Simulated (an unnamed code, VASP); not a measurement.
**AgBr3 in VASP and in the unnamed code**

```xyz
4
Lattice="-2.3018 2.3018 5.1416 2.3018 -2.3018 5.1416 2.3018 2.3018 -5.1416" Properties=species:S:1:pos:R:3 pbc="T T T"
Ag    0.0000    0.0000    0.0000
Br    0.0000    0.0000    5.1416
Br    2.3018    0.0000    2.5708
Br    0.0000    2.3018    2.5708
```

Alike in both runs: task single point; functional PBE; k mesh 6 × 6 × 6; occupations gaussian, width 0.1 eV; no spin polarisation.

|  | VASP | unnamed code |
| --- | --- | --- |
| version | VASP 6.6.1 | unnamed code |
| potentials or method | VASP PAW PBE potentials, release 64 (Ag, Br) | scalar-relativistic, plane waves, PAW |
| plane-wave cutoff (eV) | 520 | 420 |
| valence electrons in the cell | 32 | 40 |

The unnamed code gave:

| Property | Result |
| --- | --- |
| gap on the k mesh at the Fermi level (eV) | none |
| pressure (GPa) | -1.2 |
| traceless stress, the component that is largest in VASP (GPa) | 3.41 |

Task: What did VASP give for the same quantities?

Result: gap on the k mesh at the Fermi level (eV): none; pressure (GPa): -1.2; traceless stress, the component that is largest in VASP (GPa): 3.40.

A gap of «none» marks a metal or a gap that the smearing closes. VASP's potentials hold 32 valence electrons a cell and the unnamed code's 40, so a difference there can come from the potentials and not from the codes.

How long it took:

- unnamed code: 5.1 s of wall time on 1 thread of an Arm Neoverse V1, started by `dft run input.yaml --threads 1 --pin off --max-ram 2560MiB --backend cpu --events-out ev --progress --plain --runs-dir out`.

Each time is that of a single run on a shared host, so it is rough. A run may also have computed things that aren't shown. The unnamed code was a development build.
